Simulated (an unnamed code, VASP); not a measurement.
MoW2 in VASP and in the unnamed code

File INCAR:

```
ALGO     = Fast           # electronic algorithm
EDIFF    = 1E-7           # SCF threshold, eV
EDIFFG   = -0.01          # ionic threshold
ENCUT    = 600            # plane-wave cutoff, eV
GGA      = PE             # functional
IBRION   = 2              # ionic algorithm
ISIF     = 3              # what is computed and relaxed
ISMEAR   = 0              # smearing method
LASPH    = True           # aspherical terms in the spheres
LCHARG   = False          # write CHGCAR
LREAL    = False          # projectors in reciprocal space
LWAVE    = False          # write WAVECAR
NELM     = 60             # most SCF steps
NSW      = 100            # ionic steps
PREC     = Accurate       # precision mode
SIGMA    = 0.1            # smearing width, eV
```

File KPOINTS:

```
k-points
0
Gamma
  8 8 8
```

Contents of POSCAR:

```
MoW2
1.0
    2.4827709498     -4.4473940002      0.0000000000
    2.4827709498      4.4473940002      0.0000000000
    0.0000000000      0.0000000000      5.1552480543
Mo W
2 4
Direct
    0.5000000000      0.5000000000      0.0000000000
    0.0000000000      0.0000000000      0.5000000000
    0.5000000000      0.0000000000      0.8522612535
    0.0000000000      0.5000000000      0.6477387465
    0.5000000000      0.0000000000      0.3522612535
    0.0000000000      0.5000000000      0.1477387465
```

Input for the unnamed code:

```yaml
crystal:
  lattice:
    - [2.4827709498, -4.4473940002, 0.0]
    - [2.4827709498, 4.4473940002, 0.0]
    - [0.0, 0.0, 5.1552480543]
  atoms:
    - { symbol: Mo, position: [0.5, 0.5, 0.0] }
    - { symbol: Mo, position: [0.0, 0.0, 0.5] }
    - { symbol: W, position: [0.5, 0.0, 0.8522612535] }
    - { symbol: W, position: [0.0, 0.5, 0.6477387465] }
    - { symbol: W, position: [0.5, 0.0, 0.3522612535] }
    - { symbol: W, position: [0.0, 0.5, 0.1477387465] }
basis:
  ecutwfc: 420
kpoints:
  mp_grid: { grid: [8, 8, 8] }
hamiltonian:
  xc: pbe
scf:
  occupations: { method: gaussian, width: 0.1 }
output:
  forces: true
  stress: true
  eigenvalues: true
relax:
  adjacent_minimum: "off"
  f_tol: 0.01
  max_steps: 80
  cell: { stress_tol: 0.05 }
```

Alike in both runs: task relaxation of cell and atoms; functional PBE; k mesh 8 × 8 × 8; occupations gaussian, width 0.1 eV; no spin polarisation.

```csv
,VASP,unnamed code
version,VASP 6.6.1,unnamed code
potentials or method,"VASP PAW PBE potentials, release 64 (Mo_sv, W_sv)","scalar-relativistic, plane waves, PAW"
plane-wave cutoff (eV),600,420
valence electrons in the cell,84,84
```

|  | VASP | unnamed code | unnamed code less VASP |
| --- | --- | --- | --- |
| gap on the k mesh at the Fermi level, each at its own relaxed structure (eV) | none | none | - |
| relaxed volume (Å³/atom) | 18.99 | 18.95 | -0.047 |
| relaxed length of the cell vector where the two differ most in proportion (Å) | 5.149 | 5.141 | -0.0074 |

A gap of «none» marks a metal or a gap that the smearing closes.

Neither program's run includes spin-orbit coupling.
